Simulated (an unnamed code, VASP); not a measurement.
# One calculation of TiSe2, two programs

```xyz
3
Lattice="3.5330 0.0000 0.0000 -1.7665 3.0597 0.0000 0.0000 0.0000 5.9950" Properties=species:S:1:pos:R:3 pbc="T T T"
Ti    0.0000    0.0000    0.0000
Se    0.0000    2.0398    1.4988
Se    1.7665    1.0199    4.4962
```

Alike in both runs: task relaxation of cell and atoms; functional PBE; dispersion D3(BJ); k mesh 15 × 15 × 8; occupations gaussian, width 0.1 eV; no spin polarisation.

|  | VASP | unnamed code |
| --- | --- | --- |
| version | VASP 6.6.1 | unnamed code |
| potentials or method | VASP PAW PBE potentials, release 64 (Ti_sv, Se) | scalar-relativistic, plane waves, PAW |
| plane-wave cutoff (eV) | 500 | 420 |
| valence electrons in the cell | 24 | 44 |

```csv
,VASP,unnamed code,unnamed code less VASP
"gap on the k mesh at the Fermi level, each at its own relaxed structure (eV)",none,none,-
relaxed volume (Å³/atom),20.55,20.54,-0.015
relaxed length of the cell vector where the two differ most in proportion (Å),5.873,5.871,-0.0021
```

A gap of «none» marks a metal or a gap that the smearing closes. VASP's potentials hold 24 valence electrons a cell and the unnamed code's 44, so a difference there can come from the potentials and not from the codes.

How long it took:

|  | VASP | unnamed code |
| --- | --- | --- |
| wall time | not given | 168 s |
| run on | 1 core | 1 thread |
| processor | virtual AMD Turin | Arm Neoverse V1 |
| launch command | `mpirun -np 1 vasp_std > vasp.out` | `dft run input.yaml --threads 1 --pin off --max-ram 2560MiB --backend cpu --events-out ev --progress --plain --runs-dir out` |

Each time is that of a single run on a shared host, so it is rough. The unnamed code's time covers its whole relaxation, of 7 steps. The unnamed code was a development build. These times show the scale of the cost.
